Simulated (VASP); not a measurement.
# AlH2 (R32) in VASP: single point with r2SCAN

Aim: the single point of AlH2 with r2SCAN.

All numbers are computed with VASP 6.6.1; they aren't measurements. Logs are shortened: lines on timing, memory, paths and dates and some standing lists are left out, and cuts for length are marked.

### Step 1. The cell of the first run

It takes space group R32 (No. 155, trigonal). Conventional cell: a = 7.766 Å, b = 7.766 Å, c = 8.440 Å, α = 90.00°, β = 90.00°, γ = 120.00°. Within 2.3 Å of Al (site symmetry 3) lie 4 H at 1.72 to 1.74 Å. Al (site symmetry 2) has 4 H at 1.77 to 1.85 Å within 2.3 Å. Within 2.5 Å of H (site symmetry 32) lie 2 Al at 1.74 Å and 9 H at 2.32 to 2.45 Å. Within 2.5 Å of H (site symmetry 1) lie 2 Al at 1.72 to 1.85 Å and 5 H at 2.25 to 2.45 Å. Within 2.4 Å of H (site symmetry 2) lie 2 Al at 1.77 Å and 5 H at 2.29 to 2.35 Å.

### Step 2. Single point, r2SCAN

The input, POSCAR:

```
AlH2
1.0
    3.8832277592      2.2419825921      2.8134402510
   -3.8832277592      2.2419825921      2.8134402510
    0.0000000000     -4.4839651842      2.8134402510
Al H
5 10
Direct
    0.2939040002      0.2939040002      0.2939040002
    0.7060959998      0.7060959998      0.7060959998
    0.7841444689      0.2158555311      0.0000000000
    0.0000000000      0.7841444689      0.2158555311
    0.2158555311      0.0000000000      0.7841444689
    0.5000000000      0.5000000000      0.5000000000
    0.5435261797      0.1193588735      0.2171773152
    0.2171773152      0.5435261797      0.1193588735
    0.1193588735      0.2171773152      0.5435261797
    0.8806411265      0.4564738203      0.7828226848
    0.7828226848      0.8806411265      0.4564738203
    0.4564738203      0.7828226848      0.8806411265
    0.7988414599      0.5000000000      0.2011585401
    0.5000000000      0.2011585401      0.7988414599
    0.2011585401      0.7988414599      0.5000000000
```

The input, INCAR.step1:

```
ALGO = Normal ; EDIFF = 1E-5
ENCUT = 550 ; GGA = PE
GGA_COMPAT = False ; ISMEAR = 0
LASPH = True ; LCHARG = False
LREAL = False ; LWAVE = True
NBANDS = 26 ; NELM = 120
PREC = Accurate ; SIGMA = 0.1
```

The input, INCAR.step2:

```
ALGO = Normal ; EDIFF = 1E-6
ENCUT = 550 ; GGA_COMPAT = False
ISIF = 2 ; ISMEAR = 0
ISTART = 1 ; LASPH = True
LCHARG = True ; LELF = True
LMIXTAU = True ; LREAL = False
LVHAR = True ; LWAVE = False
METAGGA = R2SCAN ; NBANDS = 26
NELM = 120 ; PREC = Accurate
SIGMA = 0.1
```

The input, KPOINTS:

```
k-points
0
Gamma
  6 6 6
```

Potentials or basis: VASP PAW PBE potentials, release 64 (Al, H).

Command:

```
cat potpaw_PBE.64/Al/POTCAR potpaw_PBE.64/H/POTCAR > POTCAR
cp INCAR.step1 INCAR
mpirun -np 1 vasp_std > vasp.out
cp INCAR.step2 INCAR
mpirun -np 1 vasp_std > vasp.out
```

OUTCAR:

```text
EDIFF = 1E-6
   ENCUT = 550
   ISIF = 2
   ISMEAR = 0
   ISTART = 1
   LASPH = True
   LREAL = False
   METAGGA = R2SCAN
   NELM = 120
   PREC = Accurate

 ion  position               nearest neighbor table
   1  0.294  0.294  0.294-   7 1.72   8 1.72   9 1.72   6 1.74   3 2.99   4 2.99   5 2.99   4 3.16
                             3 3.16   5 3.16
   2  0.706  0.706  0.706-  10 1.72  12 1.72  11 1.72   6 1.74   3 2.99   5 2.99   4 2.99   5 3.16
                             3 3.16   4 3.16
   3  0.784  0.216  0.000-  13 1.77  14 1.77   7 1.85  10 1.85   4 2.90   5 2.90   1 2.99   2 2.99
                             2 3.16   1 3.16   4 3.23   5 3.23
   4  0.000  0.784  0.216-  15 1.77  13 1.77   8 1.85  11 1.85   3 2.90   5 2.90   1 2.99   2 2.99
                             1 3.16   2 3.16   3 3.23   5 3.23
   5  0.216  0.000  0.784-  15 1.77  14 1.77  12 1.85   9 1.85   3 2.90   4 2.90   1 2.99   2 2.99
                             2 3.16   1 3.16   3 3.23   4 3.23
   6  0.500  0.500  0.500-   1 1.74   2 1.74
   7  0.544  0.119  0.217-   1 1.72   3 1.85
   8  0.217  0.544  0.119-   1 1.72   4 1.85
   9  0.119  0.217  0.544-   1 1.72   5 1.85
  10  0.881  0.456  0.783-   2 1.72   3 1.85
  11  0.783  0.881  0.456-   2 1.72   4 1.85
  12  0.456  0.783  0.881-   2 1.72   5 1.85
  13  0.799  0.500  0.201-   3 1.77   4 1.77
  14  0.500  0.201  0.799-   3 1.77   5 1.77
  15  0.201  0.799  0.500-   4 1.77   5 1.77

  LATTYP: Found a trigonal (rhomboedric) cell.
 ALAT       =     5.2935233842
 COS(alpha) =    -0.0762819351

  Lattice vectors:

 A1 = (   3.8832277592,   2.2419825921,   2.8134402510)
 A2 = (  -3.8832277592,   2.2419825921,   2.8134402510)
 A3 = (   0.0000000000,  -4.4839651842,   2.8134402510)

Analysis of symmetry for initial positions (statically):
=====================================================================
 Subroutine PRICEL returns:
 Original cell was already a primitive cell.

 Routine SETGRP: Setting up the symmetry group for a
 trigonal (rhombohedral) supercell.

 Subroutine GETGRP returns: Found  6 space group operations
 (whereof  6 operations were pure point group operations)
 out of a pool of 12 trial point group operations.

The static configuration has the point symmetry D_3 .

Analysis of symmetry for dynamics (positions and initial velocities):
[... 151 lines left out ...]
   EFERMI =   0.00;   METHOD = LEGACY
   ISMEAR =     0;   SIGMA  =   0.10  broadening in eV -4-tet -1-fermi 0-gaus
   EFERMI_NEDOS =   21; number of points for ismear=-14 and -15
   IALGO  =     38    algorithm
   IMIX   =      4    mixing-type and parameters
     AMIX     =   0.40;   BMIX     =  1.00
     AMIX_MAG =   1.60;   BMIX_MAG =  1.00
  volume/ion in A,a.u.               =       9.80        66.12
  Fermi-wavevector in a.u.,A,eV,Ry     =   0.907090  1.714151 11.195029  0.822811
  Thomas-Fermi vector in A             =   2.030855
   LORBIT       =      0    0 simple, 1 ext, 2 COOP (PROOUT), +10 PAW based schemes
   METAGGA = R2SCAN    functional components
   LHFCALC =     F    Hartree Fock is set to
   AEXX    =    0.0000 exact exchange contribution
   IVDW    =     0    specifies the selected vdW correction
   LEPSILON=     F    determine dielectric tensor
   LRPA    =     F    only Hartree local field effects (RPA)
 non-spin polarized calculation
 Gauss-broadening in eV      SIGMA  =   0.10
  energy-cutoff  :      550.00
  volume of cell :      146.97
 maximum number of plane-waves:      4322
   NGX = 21   NGY = 21   NGZ = 21

 number of electron      24.9999997 magnetization

 Free energy of the ion-electron system (eV)
  ---------------------------------------------------
  ext. energy  EPLUGINS =         0.00000000
  ---------------------------------------------------
  free energy    TOTEN  =       -65.24956214 eV

  energy without entropy =      -65.24359369  energy(sigma->0) =      -65.24657791

 E-fermi :   4.1206     XC(G=0):  -9.3704

 val. band max:        4.1029274452   @ k =   0.5000   0.3333   0.3333
 cond. band min:       4.1750235538   @ k =   0.1667   0.1667   0.1667
 fundamental gap:      0.0720961086
 Fermi energy:         4.1205760290

 k-point     1 :       0.0000    0.0000    0.0000
  band No.  band energies     occupation
      1      -7.4795      2.00000
      2      -3.3808      2.00000
      3      -3.3808      2.00000
      4      -2.9628      2.00000
      5      -2.1644      2.00000
      6      -2.0914      2.00000
[... 637 lines left out ...]
     23      10.0967      0.00000
     24      10.6169      0.00000

 [... further k-points ...]

 [bands above 24 left out]

------------------------ aborting loop because EDIFF is reached ----------------------------------------

  FORCE on cell =-STRESS in cart. coord.  units (eV):
  Direction    XX          YY          ZZ          XY          YZ          ZX
  --------------------------------------------------------------------------------------
  -------------------------------------------------------------------------------------
  Total       -1.8021763     -1.8021763     -1.6712576      0.0000000      0.0000000     -0.0000000
  in kB      -19.6468894    -19.6468894    -18.2196460      0.0000000      0.0000000     -0.0000000
  external PRESSURE =     -19.1711416 kB  Pullay stress =       0.0000000 kB

 VOLUME and BASIS-vectors are now :
 -----------------------------------------------------------------------------
  energy-cutoff  :      550.00
  volume of cell :      146.97
      direct lattice vectors                 reciprocal lattice vectors
     3.883227759  2.241982592  2.813440251     0.128758865  0.074338966  0.118478910
    -3.883227759  2.241982592  2.813440251    -0.128758865  0.074338966  0.118478910
     0.000000000 -4.483965184  2.813440251     0.000000000 -0.148677931  0.118478910

 POSITION                                       TOTAL-FORCE (eV/Angst)
 -----------------------------------------------------------------------------------
      0.00000      0.00000      2.48064         0.000000      0.000000      0.047662
      0.00000      0.00000      5.95968         0.000000      0.000000     -0.047662
      2.20680      2.24198      2.81344        -0.071089      0.000000     -0.000000
     -3.04501      0.79015      2.81344         0.035544     -0.061565     -0.000000
      0.83822     -3.03213      2.81344         0.035544      0.061565     -0.000000
      0.00000      0.00000      4.22016         0.000000      0.000000     -0.000000
      1.64714      0.51236      2.47600        -0.093143      0.068333      0.050399
     -1.26729      1.17028      2.47600        -0.012607     -0.114831      0.050399
     -0.37985     -1.68264      2.47600         0.105750      0.046497      0.050399
      1.64714     -0.51236      5.96432        -0.093143     -0.068333     -0.050399
     -0.37985      1.68264      5.96432         0.105750     -0.046497     -0.050399
     -1.26729     -1.17028      5.96432        -0.012607      0.114831     -0.050399
      1.16047      2.00999      4.22016         0.053730      0.093063     -0.000000
      1.16047     -2.00999      4.22016         0.053730     -0.093063     -0.000000
     -2.32094      0.00000      4.22016        -0.107459      0.000000     -0.000000
 -----------------------------------------------------------------------------------
    total drift:                                0.000000     -0.000000      0.000000

  FREE ENERGIE OF THE ION-ELECTRON SYSTEM (eV)
  ---------------------------------------------------
  free  energy   TOTEN  =       -65.2495621434 eV

  energy  without entropy=      -65.2435936862  energy(sigma->0) =      -65.24657791
```

OUTCAR.step1:

```text
EDIFF = 1E-5
   ENCUT = 550
   GGA = PE
   ISMEAR = 0
[... 928 lines left out ...]
     -1.26729     -1.17028      5.96432         0.002860      0.003373     -0.000055
      1.16047      2.00999      4.22016         0.001019      0.001765      0.000000
      1.16047     -2.00999      4.22016         0.001019     -0.001765      0.000000
     -2.32094      0.00000      4.22016        -0.002038     -0.000000      0.000000
 -----------------------------------------------------------------------------------
    total drift:                                0.000000      0.000000     -0.000000

  FREE ENERGIE OF THE ION-ELECTRON SYSTEM (eV)
  ---------------------------------------------------
  free  energy   TOTEN  =       -49.3971473307 eV

  energy  without entropy=      -49.3897038788  energy(sigma->0) =      -49.39342560
```

OSZICAR.step1:

```text
N       E                     dE             d eps       ncg     rms          rms(c)
DAV:   1     0.167369412272E+02    0.16737E+02   -0.92686E+03  1664   0.796E+02
DAV:   2    -0.479476588145E+02   -0.64685E+02   -0.61508E+02  2018   0.118E+02
DAV:   3    -0.517105343664E+02   -0.37629E+01   -0.37362E+01  2130   0.274E+01
DAV:   4    -0.517545347017E+02   -0.44000E-01   -0.43985E-01  2040   0.329E+00
DAV:   5    -0.517556380573E+02   -0.11034E-02   -0.11033E-02  2126   0.521E-01    0.963E+00
DAV:   6    -0.499606625706E+02    0.17950E+01   -0.10144E+00  1896   0.431E+00    0.498E+00
DAV:   7    -0.493874946739E+02    0.57317E+00   -0.15561E+00  2002   0.542E+00    0.849E-01
DAV:   8    -0.493949431870E+02   -0.74485E-02   -0.13021E-01  1790   0.162E+00    0.487E-01
DAV:   9    -0.493970336840E+02   -0.20905E-02   -0.86291E-03  1910   0.468E-01    0.231E-01
DAV:  10    -0.493973274709E+02   -0.29379E-03   -0.22540E-03  1946   0.224E-01    0.913E-02
DAV:  11    -0.493971700977E+02    0.15737E-03   -0.13088E-03  1998   0.154E-01    0.428E-02
DAV:  12    -0.493971472904E+02    0.22807E-04   -0.15844E-04  1864   0.613E-02    0.212E-02
DAV:  13    -0.493971473307E+02   -0.40217E-07   -0.91398E-06  1314   0.135E-02
   1 F= -.49397147E+02 E0= -.49393426E+02  d E =-.744345E-02
```

Wall time 6.1 min (1 thread of Intel Xeon 8481C, shared host); peak memory 0.31 GiB.

What came out:

| Quantity | Value |
| --- | --- |
| Free energy | -65.2496 eV |
| Pressure | -1.9 GPa |
| Largest force | 0.126 eV/Å |
| Band gap on the k mesh | zero (an odd number of electrons rules out a gap without spin polarisation) |

Forces in eV/Å, atoms in the order of the input:
```
Al   0.000  0.000  0.048
Al   0.000  0.000 -0.048
Al  -0.071  0.000  0.000
Al   0.036 -0.062  0.000
Al   0.036  0.062  0.000
H    0.000  0.000  0.000
H   -0.093  0.068  0.050
H   -0.013 -0.115  0.050
H    0.106  0.046  0.050
H   -0.093 -0.068 -0.050
H    0.106 -0.046 -0.050
H   -0.013  0.115 -0.050
H    0.054  0.093  0.000
H    0.054 -0.093  0.000
H   -0.107  0.000  0.000
```

Caveat: the PAW data sets were made with another functional, which shifts forces and pressure a little; an odd number of electrons without spin polarisation forces a metal; a magnetic or distorted state may lie lower.

The gap in the log of VASP goes by the Fermi energy; the results here count the filled bands.